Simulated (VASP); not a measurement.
Set up this calculation in VASP 6.6.1, as the native input.

- Task: single point
- Functional: PBE
- Potentials or basis: VASP PAW PBE potentials, release 64 (Si, B, N)
- Cutoff: 600 eV
- k mesh: 6 × 6 × 5
- Occupations: gaussian, width 0.2 eV
- Spin: no spin polarisation
- Dipole correction: no
- Further INCAR settings: ALGO = Normal; EDIFF = 1e-06; NBANDS = 16

The structure of SiBN2 lies in POSCAR:

```
SiBN2
1.0
    2.8139357366      0.0000000000      0.0000000000
    0.0000000000      2.8139357366      0.0000000000
    0.0000000000      0.0000000000      3.7220971435
Si B N
1 1 2
Direct
    0.0000000000      0.0000000000      0.0000000000
    0.5000000000      0.5000000000      0.5000000000
    0.0000000000      0.0000000000      0.5000000000
    0.5000000000      0.5000000000      0.0000000000
```

The cell was generated, and may not be a known phase.

One way to write it, as run:

INCAR

```
SYSTEM = SiBN2
PREC     = Accurate       ! precision mode
ENCUT    = 600            ! plane-wave cutoff, eV
EDIFF    = 1E-6           ! SCF threshold, eV
ISMEAR   = 0              ! smearing method
SIGMA    = 0.2            ! smearing width, eV
LREAL    = .False.        ! projectors in reciprocal space
LASPH    = .True.         ! aspherical terms in the spheres
NELM     = 120            ! most SCF steps
ALGO     = Normal         ! electronic algorithm
ISIF     = 2              ! what is computed and relaxed
LWAVE    = .False.        ! write WAVECAR
LCHARG   = .False.        ! write CHGCAR
GGA      = PE             ! functional
NBANDS   = 16             ! bands
GGA_COMPAT= .False.
```

KPOINTS

```
Automatic mesh
0
Gamma
  6 6 5
  0 0 0
```

Potentials or basis: VASP PAW PBE potentials, release 64 (Si, B, N).

Run with:

```bash
$ cat potpaw_PBE.64/Si/POTCAR potpaw_PBE.64/B/POTCAR potpaw_PBE.64/N/POTCAR > POTCAR
$ mpirun -np 1 vasp_std > vasp.out
```

It gave:

| Quantity | Value |
| --- | --- |
| Pressure | -0.7 GPa |
| Band gap on the k mesh | zero (an odd number of electrons rules out a gap without spin polarisation) |

Caveat: the k points lie up to 0.37 Å⁻¹ apart, too coarse for converged energies and pressures of a metal.

It took 17 s on 1 thread of Intel Xeon 8259CL, with other jobs on the host, peak memory 0.14 GiB.
